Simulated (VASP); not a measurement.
# LuSiO (P4/nmm) in VASP: single point with PBE0

Aim: the single point of LuSiO with PBE0.

Everything below comes from runs of VASP 6.6.1. Logs are shortened: lines on timing, memory, paths and dates and some standing lists are left out, and cuts for length are marked.

## 1. The cell of the first run

Symmetry: P4/nmm, No. 129, tetragonal system. The conventional cell has a = 3.758 Å, b = 3.758 Å, c = 8.466 Å, α = 90.00°, β = 90.00°, γ = 90.00°. Within 3.8 Å of Lu (site symmetry 4mm) lie 5 O at 2.80 to 3.01 Å and 4 Si at 2.96 Å and 4 Lu at 3.76 Å. Within 3.8 Å of O (site symmetry 4mm) lie 5 Lu at 2.80 to 3.01 Å and 8 O at 3.40 to 3.76 Å and 4 Si at 3.69 Å. Si (site symmetry -4m2) has 4 Si at 2.66 Å and 4 Lu at 2.96 Å within 3.5 Å.

## 2. Single point, PBE0

POSCAR

```
LuSiO
1.0
    3.7577410000      0.0000000000      0.0000000000
    0.0000000000      3.7577410000      0.0000000000
    0.0000000000      0.0000000000      8.4655920000
Lu O Si
2 2 2
Direct
    0.0000000000      0.5000000000      0.2700000000
    0.5000000000      0.0000000000      0.7300000000
    0.0000000000      0.5000000000      0.6250000000
    0.5000000000      0.0000000000      0.3750000000
    0.0000000000      0.0000000000      0.0000000000
    0.5000000000      0.5000000000      0.0000000000
```

INCAR.step1

```
SYSTEM = LuSiO
PREC = Accurate
ENCUT = 520
EDIFF = 1E-5
ISMEAR = -1
SIGMA = 0.1
LREAL = .FALSE.
LASPH = .TRUE.
NELM = 120
ALGO = Normal
ISIF = 2
LWAVE = .TRUE.
LCHARG = .FALSE.
GGA = PE
NBANDS = 44
GGA_COMPAT = .FALSE.
```

INCAR.step2

```
SYSTEM = LuSiO
PREC = Accurate
ENCUT = 520
EDIFF = 1E-6
ISMEAR = -1
SIGMA = 0.1
LREAL = .FALSE.
LASPH = .TRUE.
NELM = 120
ALGO = Normal
ISIF = 2
LWAVE = .FALSE.
LCHARG = .FALSE.
GGA = PE
LHFCALC = .TRUE.
AEXX = 0.25
PRECFOCK = Normal
ISTART = 1
NBANDS = 44
GGA_COMPAT = .FALSE.
```

KPOINTS

```
Automatic mesh
0
G
  3 3 1
  0 0 0
```

Potentials or basis: VASP PAW PBE potentials, release 64 (Lu, O, Si).

Started as:

```sh
$ cat potpaw_PBE.64/Lu/POTCAR potpaw_PBE.64/O/POTCAR potpaw_PBE.64/Si/POTCAR > POTCAR
$ cp INCAR.step1 INCAR
$ mpirun -np 1 vasp_std > vasp.out
$ cp INCAR.step2 INCAR
$ mpirun -np 1 vasp_std > vasp.out
```

OUTCAR:

```text
SYSTEM = LuSiO
   PREC = Accurate
   ENCUT = 520
   EDIFF = 1E-6
   ISMEAR = -1
   LREAL = .FALSE.
   LASPH = .TRUE.
   NELM = 120
   ISIF = 2
   GGA = PE
   LHFCALC = .TRUE.
   AEXX = 0.25
   PRECFOCK = Normal
   ISTART = 1

 ion  position               nearest neighbor table
   1  0.000  0.500  0.270-   4 2.80   4 2.80   4 2.80   4 2.80   5 2.96   6 2.96   6 2.96   5 2.96

   2  0.500  0.000  0.730-   3 2.80   3 2.80   3 2.80   3 2.80   6 2.96   6 2.96   5 2.96   5 2.96

   3  0.000  0.500  0.625-   2 2.80   2 2.80   2 2.80   2 2.80
   4  0.500  0.000  0.375-   1 2.80   1 2.80   1 2.80   1 2.80
   5  0.000  0.000  0.000-   6 2.66   6 2.66   6 2.66   6 2.66   2 2.96   2 2.96   1 2.96   1 2.96

   6  0.500  0.500  0.000-   5 2.66   5 2.66   5 2.66   5 2.66   2 2.96   1 2.96   1 2.96   2 2.96

  LATTYP: Found a simple tetragonal cell.
 ALAT       =     3.7577410000
 C/A-ratio  =     2.2528407360

  Lattice vectors:

 A1 = (   3.7577410000,   0.0000000000,   0.0000000000)
 A2 = (   0.0000000000,   3.7577410000,   0.0000000000)
 A3 = (   0.0000000000,   0.0000000000,   8.4655920000)

Analysis of symmetry for initial positions (statically):
=====================================================================
 Subroutine PRICEL returns:
 Original cell was already a primitive cell.

 Routine SETGRP: Setting up the symmetry group for a
 simple tetragonal supercell.

 Subroutine GETGRP returns: Found 16 space group operations
 (whereof  8 operations were pure point group operations)
 out of a pool of 16 trial point group operations.

The static configuration has the point symmetry D_2d.
 The point group associated with its full space group is D_4h.

Analysis of symmetry for dynamics (positions and initial velocities):
=====================================================================
 Subroutine PRICEL returns:
 Original cell was already a primitive cell.

 Routine SETGRP: Setting up the symmetry group for a
 simple tetragonal supercell.

 Subroutine GETGRP returns: Found 16 space group operations
 (whereof  8 operations were pure point group operations)
 out of a pool of 16 trial point group operations.

The dynamic configuration has the point symmetry D_2d.
 The point group associated with its full space group is D_4h.

 Subroutine INISYM returns: Found 16 space group operations
 (whereof  8 operations are pure point group operations),
 and found     1 'primitive' translations

----------------------------------------------------------------------------------------

                                     Primitive cell

  volume of cell :     119.5394

  direct lattice vectors                    reciprocal lattice vectors
     3.757741000  0.000000000  0.000000000     0.266117330  0.000000000  0.000000000
     0.000000000  3.757741000  0.000000000     0.000000000  0.266117330  0.000000000
     0.000000000  0.000000000  8.465592000     0.000000000  0.000000000  0.118125230

  length of vectors
     3.757741000  3.757741000  8.465592000     0.266117330  0.266117330  0.118125230

  position of ions in fractional coordinates (direct lattice)
     0.000000000  0.500000000  0.270000000
     0.500000000  0.000000000  0.730000000
     0.000000000  0.500000000  0.625000000
     0.500000000  0.000000000  0.375000000
     0.000000000  0.000000000  0.000000000
     0.500000000  0.500000000  0.000000000

  ion indices of the primitive-cell ions
   primitive index   ion index
                 1           1
                 2           2
                 3           3
                 4           4
                 5           5
                 6           6

----------------------------------------------------------------------------------------

 KPOINTS: Automatic mesh

Automatic generation of k-mesh.
 Grid dimensions read from file:
 generate k-points for:    3    3    1

 Generating k-lattice:

  Cartesian coordinates                     Fractional coordinates (reciprocal lattice)
     0.088705777  0.000000000  0.000000000     0.333333333  0.000000000  0.000000000
     0.000000000  0.088705777  0.000000000     0.000000000  0.333333333  0.000000000
     0.000000000  0.000000000  0.118125230     0.000000000  0.000000000  1.000000000

  Length of vectors
     0.088705777  0.088705777  0.118125230

  Shift w.r.t. Gamma in fractional coordinates (k-lattice)
     0.000000000  0.000000000  0.000000000

 Subroutine IBZKPT returns following result:
 ===========================================

 Found      3 irreducible k-points:

 Following reciprocal coordinates:
            Coordinates               Weight
  0.000000  0.000000  0.000000      1.000000
  0.333333  0.000000  0.000000      4.000000
  0.333333  0.333333  0.000000      4.000000
   k-points           NKPTS =      3   k-points in BZ     NKDIM =      9   number of bands    NBANDS=     44
   number of dos      NEDOS =    301   number of ions     NIONS =      6
   total plane-waves  NPLWV =  50176
   dimension x,y,z NGX =    28 NGY =   28 NGZ =   64
   dimension x,y,z NGXF=    56 NGYF=   56 NGZF=  128
   ions per type =               2   2   2
   NGX,Y,Z   is equivalent  to a cutoff of  12.39, 12.39, 12.57 a.u.
   NGXF,Y,Z  is equivalent  to a cutoff of  24.77, 24.77, 25.14 a.u.
 SYSTEM =  LuSiO
   PREC   = accura    normal or accurate (medium, high low for compatibility)
   ISTART =      1    job   : 0-new  1-cont  2-samecut
   ICHARG =      0    charge: 1-file 2-atom 10-const
   ISPIN  =      1    spin polarized calculation?
   LNONCOLLINEAR =      F non collinear calculations
   LSORBIT =      F    spin-orbit coupling
   LASPH  =      T    aspherical Exc in radial PAW
   ENCUT  =  520.0 eV  38.22 Ry    6.18 a.u.   6.99  6.99 15.74*2*pi/ulx,y,z
   NELM   =    120;   NELMIN=  2; NELMDL=  0     # of ELM steps
   EDIFF  = 0.1E-05   stopping-criterion for ELM
   LREAL  =      F    real-space projection
   EDIFFG = 0.1E-04   stopping-criterion for IOM
   NSW    =      0    number of steps for IOM
   IBRION =     -1    ionic relax: 0-MD 1-quasi-New 2-CG
   NFREE  =      0    steps in history (QN), initial steepest desc. (CG)
   ISIF   =      2    stress and relaxation
   ISYM   =      3    0-nonsym 1-usesym 2-fastsym
   POTIM  = 0.5000    time-step for ionic-motion
   TEBEG  =    0.0;   TEEND  =   0.0 temperature during run
   PSTRESS=    0.0 pullay stress
   NELECT =      70.0000    total number of electrons
   NUPDOWN=      -1.0000    fix difference up-down
   EMIN   =  10.00;   EMAX   =-10.00  energy-range for DOS
   EFERMI =   0.00;   METHOD = LEGACY
   ISMEAR =    -1;   SIGMA  =   0.10  broadening in eV -4-tet -1-fermi 0-gaus
   EFERMI_NEDOS =   21; number of points for ismear=-14 and -15
   IALGO  =     38    algorithm
   IMIX   =      1    mixing-type and parameters
     AMIX     =   0.40;   BMIX     =  1.00
     AMIX_MAG =   1.60;   BMIX_MAG =  1.00
  volume/ion in A,a.u.               =      19.92       134.45
  Fermi-wavevector in a.u.,A,eV,Ry     =   1.369632  2.588229 25.523051  1.875891
  Thomas-Fermi vector in A             =   2.495490
   LORBIT       =      0    0 simple, 1 ext, 2 COOP (PROOUT), +10 PAW based schemes
   GGA     = PE    functional components
   LHFCALC =     T    Hartree Fock is set to
   PRECFOCK=normal    Normal, Fast or Accurate (Low or Medium for compatibility)
   ENCUT4O =  -1.0   cutoff for four orbital integrals eV
   NKREDX  =     1    reduce k-point grid by
   NKREDY  =     1    reduce k-point grid by
   NKREDZ  =     1    reduce k-point grid by
   AEXX    =    0.2500 exact exchange contribution
   HFSCREEN=    0.0000 screening length (either q_TF or 0.3 A-1)
   HFSCREENC=   0.0000 screening length for correlation (either q_TF or 0.3 A-1)
   ENCUTFOCK=  -1.0 apply spherical cutoff to Coloumb kernel
   IVDW    =     0    specifies the selected vdW correction
   LEPSILON=     F    determine dielectric tensor
   LRPA    =     F    only Hartree local field effects (RPA)
 non-spin polarized calculation
  energy-cutoff  :      520.00
  volume of cell :      119.54
 maximum number of plane-waves:      3230
 NGX is ok and might be reduce to    28

 number of electron      70.0000034 magnetization

 Free energy of the ion-electron system (eV)
  ---------------------------------------------------
  ext. energy  EPLUGINS =         0.00000000
  ---------------------------------------------------
  free energy    TOTEN  =       -45.45891449 eV

  energy without entropy =      -45.45593629  energy(sigma->0) =      -45.45742539

 E-fermi :   1.8847     XC(G=0):  -7.9032

 val. band max:        1.2601409080   @ k =   0.3333   0.3333   0.0000
 cond. band min:       2.4931082851   @ k =   0.3333   0.0000   0.0000
 fundamental gap:      1.2329673771
 Fermi energy:         1.8846840415

 k-point     1 :       0.0000    0.0000    0.0000
  band No.  band energies     occupation
      1     -57.4867      2.00000
      2     -57.4866      2.00000
      3     -26.7822      2.00000
      4     -26.7584      2.00000
      5     -26.6755      2.00000
      6     -26.6755      2.00000
[... 36 lines left out ...]
     43       8.3578      0.00000
     44       8.5931      0.00000

 k-point     2 :       0.3333    0.0000    0.0000
  band No.  band energies     occupation
      1     -57.4843      2.00000
      2     -57.4842      2.00000
      3     -26.7735      2.00000
      4     -26.7704      2.00000
      5     -26.7639      2.00000
      6     -26.7512      2.00000
[... 36 lines left out ...]
     43       8.5476      0.00000
     44       8.5926      0.00000

 k-point     3 :       0.3333    0.3333    0.0000
  band No.  band energies     occupation
      1     -57.4818      2.00000
      2     -57.4818      2.00000
      3     -26.7611      2.00000
      4     -26.7601      2.00000
      5     -26.7575      2.00000
      6     -26.7538      2.00000
[... 36 lines left out ...]
     43       8.2673      0.00000
     44       8.6106      0.00000

------------------------ aborting loop because EDIFF is reached ----------------------------------------

  FORCE on cell =-STRESS in cart. coord.  units (eV):
  Direction    XX          YY          ZZ          XY          YZ          ZX
  --------------------------------------------------------------------------------------
  -------------------------------------------------------------------------------------
  Total      -18.3645995    -18.3645995     -7.6696953      0.0000000      0.0000000      0.0000000
  in kB     -246.1393347   -246.1393347   -102.7963448      0.0000000      0.0000000      0.0000000
  external PRESSURE =    -198.3583381 kB  Pullay stress =       0.0000000 kB

 VOLUME and BASIS-vectors are now :
 -----------------------------------------------------------------------------
  energy-cutoff  :      520.00
  volume of cell :      119.54
      direct lattice vectors                 reciprocal lattice vectors
     3.757741000  0.000000000  0.000000000     0.266117330  0.000000000  0.000000000
     0.000000000  3.757741000  0.000000000     0.000000000  0.266117330  0.000000000
     0.000000000  0.000000000  8.465592000     0.000000000  0.000000000  0.118125230

 POSITION                                       TOTAL-FORCE (eV/Angst)
 -----------------------------------------------------------------------------------
      0.00000      1.87887      2.28571         0.000000     -0.000000      4.488961
      1.87887      0.00000      6.17988         0.000000      0.000000     -4.488961
      0.00000      1.87887      5.29099        -0.000000     -0.000000      1.766853
      1.87887      0.00000      3.17460         0.000000      0.000000     -1.766853
      0.00000      0.00000      0.00000         0.000000     -0.000000      0.000000
      1.87887      1.87887      0.00000        -0.000000     -0.000000      0.000000
 -----------------------------------------------------------------------------------
    total drift:                                0.000003     -0.000003     -0.000013

  FREE ENERGIE OF THE ION-ELECTRON SYSTEM (eV)
  ---------------------------------------------------
  free  energy   TOTEN  =       -45.4589144932 eV

  energy  without entropy=      -45.4559362883  energy(sigma->0) =      -45.45742539
```

Wall time 19 min (1 thread of Oxide Virtual Turin-like, shared host); peak memory 0.24 GiB.

Results:

```yaml
Free_energy: -45.4589 eV
Pressure: -19.8 GPa
Largest_force: 4.489 eV/Å
Band_gap_on_the_k_mesh: zero (bands 35 and 36 overlap by 1.23 eV)
```

Forces in eV/Å, atoms in the order of the input:
```
Lu   0.000  0.000  4.489
Lu   0.000  0.000 -4.489
O    0.000  0.000  1.767
O    0.000  0.000 -1.767
Si   0.000  0.000  0.000
Si   0.000  0.000  0.000
```

Stress tensor (GPa, compression positive):
```
-24.61   0.00   0.00
  0.00 -24.61   0.00
  0.00   0.00 -10.28
```

Caveat: the k points lie up to 0.74 Å⁻¹ apart, too coarse for converged energies and pressures of a metal; the PAW data sets were made with another functional, which shifts forces and pressure a little; spin-orbit coupling is left out, which moves the levels of the heavy elements.

The gap in the log of VASP goes by the Fermi energy; the results here count the filled bands.